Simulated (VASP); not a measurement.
## Y2F3: single point with PBE

Y2F3:

```
Y F
1.0
     4.75981    0.00000    0.00000
    -2.37991    4.12212    0.00000
     0.00000    0.00000    5.84999
Y F
2 3
Direct
  0.33333 0.66667 0.25015
  0.66667 0.33333 0.74985
  0.33200 0.33200 0.00000
  0.66800 0.00000 0.00000
  0.00000 0.66800 0.00000
```

The cell was generated, and may not be a known phase.

```
Program                : VASP 6.6.1
Task                   : single point
Functional             : PBE
Potentials or basis    : VASP PAW PBE potentials, release 64 (Y_sv, F)
Cutoff                 : 600 eV
k mesh                 : 5 × 5 × 3
Occupations            : gaussian, width 0.2 eV
Spin                   : no spin polarisation
Dipole correction      : no
Further INCAR settings : ALGO = Normal; EDIFF = 1e-06; NBANDS = 30
```

```json
{"Pressure": "0.1 GPa", "Largest force": "0.031 eV/Å", "Band gap on the k mesh": "zero (an odd number of electrons rules out a gap without spin polarisation)"}
```

Forces on the atoms (eV/Å):
```
Y    0.000  0.000 -0.031
Y    0.000  0.000  0.031
F   -0.003 -0.005  0.000
F    0.006  0.000  0.000
F   -0.003  0.005  0.000
```

Stress tensor (GPa, compression positive):
```
-0.02  0.00  0.00
 0.00 -0.02  0.00
 0.00  0.00  0.25
```

Levels at points of the mesh, in eV from the Fermi level:
```csv
k point,band 18,band 19,band 20,band 21,band 22,band 23,band 24,band 25
"(0.00, 0.00, 0.00)",-7.18,-5.86,-5.86,-2.55,0.84,0.95,0.95,1.74
```

Run time: 59 s on 1 thread of Intel Xeon 8481C, on a shared host, peak memory 0.28 GiB.

Caveat: an odd number of electrons without spin polarisation forces a metal; a magnetic or distorted state may lie lower.
